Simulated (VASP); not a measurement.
Runs of VASP 6.6.1 on Cu. The structure is that of space group Fm-3m (No. 225), or close to it. The cells are those of the table. 

```csv
cell,gap on the mesh (eV),pressure (GPa)
"a = 2.499, b = 2.499, c = 2.480 Å, angles 60.3, 60.3, 59.5°, 1 atom",none,8.8
"a = 2.518, b = 2.518, c = 2.556 Å, angles 59.5, 59.5, 61.0°, 1 atom",none,0.4
"a = 2.499, b = 2.499, c = 2.518 Å, angles 59.7, 59.7, 60.5°, 1 atom",none,(c)
"a = 2.633 Å, angles 60.0°, 1 atom",none,-14.0
"a = 2.538, b = 2.538, c = 2.480 Å, angles 60.8, 60.8, 58.5°, 1 atom",none,(a)
"a = 2.518, b = 2.518, c = 2.480 Å, angles 60.5, 60.5, 59.0°, 1 atom",none,5.8
"a = 2.480 Å, angles 60.0°, 1 atom",none,(b)
"a = 2.557, b = 2.557, c = 2.480 Å, angles 61.0, 61.0, 58.0°, 1 atom",none,0.7
```

Alike in all rows: task single point; level r2SCAN; potentials or basis VASP PAW PBE potentials, release 64 (Cu); no spin polarisation; k mesh 22 × 22 × 22; cutoff (eV) 520; smearing gaussian 0.15 eV.

Q: Fill in the values left out.

A: (a) 3.1; (b) 11.9; (c) 5.6.

Caveats: the PAW data sets were made with another functional, which shifts forces and pressure a little; the cell stands under pressure (at least some runs); the cell stands under tension (at least some runs).

A gap of «none» marks levels without a gap at the run's occupations.

Time and hardware: 8 timed runs behind this (r2SCAN single point) needed 2.8 to 10 min of wall time each (median 7.9 min), on one MPI rank of Intel Xeon 8259CL. Launch command: `mpirun -np 1 vasp_std > vasp.out`. The hosts were shared with other jobs, which can slow a run.
